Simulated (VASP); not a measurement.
**MnH2: single point with PBE**

Crystal: MnH2.

```
Mn H
1.0
     0.00000    2.56908    2.56908
     2.56908    0.00000    2.56908
     2.56908    2.56908    0.00000
Mn H
2 4
Direct
  0.50000 0.50000 0.50000
  0.25000 0.25000 0.25000
  0.87517 0.37448 0.87517
  0.87517 0.87517 0.37448
  0.87517 0.87517 0.87517
  0.37448 0.87517 0.87517
```

The cell was generated, and may not be a known phase.

* Program: VASP 6.6.1
* Task: single point
* Functional: PBE
* Potentials or basis: VASP PAW PBE potentials, release 64 (Mn_pv, H)
* Cutoff: 520 eV
* k mesh: 12 × 12 × 12
* Occupations: gaussian, width 0.1 eV
* Spin: collinear spin, antiferromagnetic start
* Starting moments: [1.03, -1.03, 0.0, 0.0, 0.0, 0.0] μB

* Pressure: 0.1 GPa
* Largest force: 0.008 eV/Å
* Band gap on the k mesh: zero (filled and empty bands overlap)
* Net moment: 0.00 μB per cell
* Site moments: Mn +1.12, -1.12; H -0.00 μB
* Valence electrons inside the program's atomic spheres: Mn 12.03; H 0.46

Forces on the atoms (eV/Å):
```
Mn   0.000  0.000  0.000
Mn   0.000  0.000  0.000
H    0.005 -0.005  0.005
H    0.005  0.005 -0.005
H   -0.005 -0.005 -0.005
H   -0.005  0.005  0.005
```

Levels at points of the mesh, in eV from the Fermi level:
Spin up:
```
           k point  band 13  band 14  band 15  band 16  band 17  band 18
(0.00, 0.00, 0.00)    -0.84    -0.84    -0.84     1.40     1.40     2.86
(0.50, 0.00, 0.00)    -2.01     0.00     0.00     1.03     1.03     1.58
(0.50, 0.50, 0.00)    -1.65    -1.65    -1.37    -0.14     0.54     1.18
```
Spin down:
```tsv
k point	band 12	band 13	band 14	band 15	band 16	band 17	band 18	band 19
(0.00, 0.00, 0.00)	-2.97	-0.84	-0.84	-0.84	1.40	1.40	2.85	2.85
(0.50, 0.00, 0.00)	-2.38	-2.01	0.00	0.00	1.03	1.03	1.58	3.91
(0.50, 0.50, 0.00)	-2.30	-1.65	-1.65	-1.37	-0.14	0.54	1.18	1.18
```

It took 110 s on 1 thread of Intel(R) Xeon(R) Platinum 8488C (Sapphire Rapids) (shared host), peak memory 0.23 GiB.

Caveat: the antiferromagnetic order is the one typed at the start, and another may lie lower.
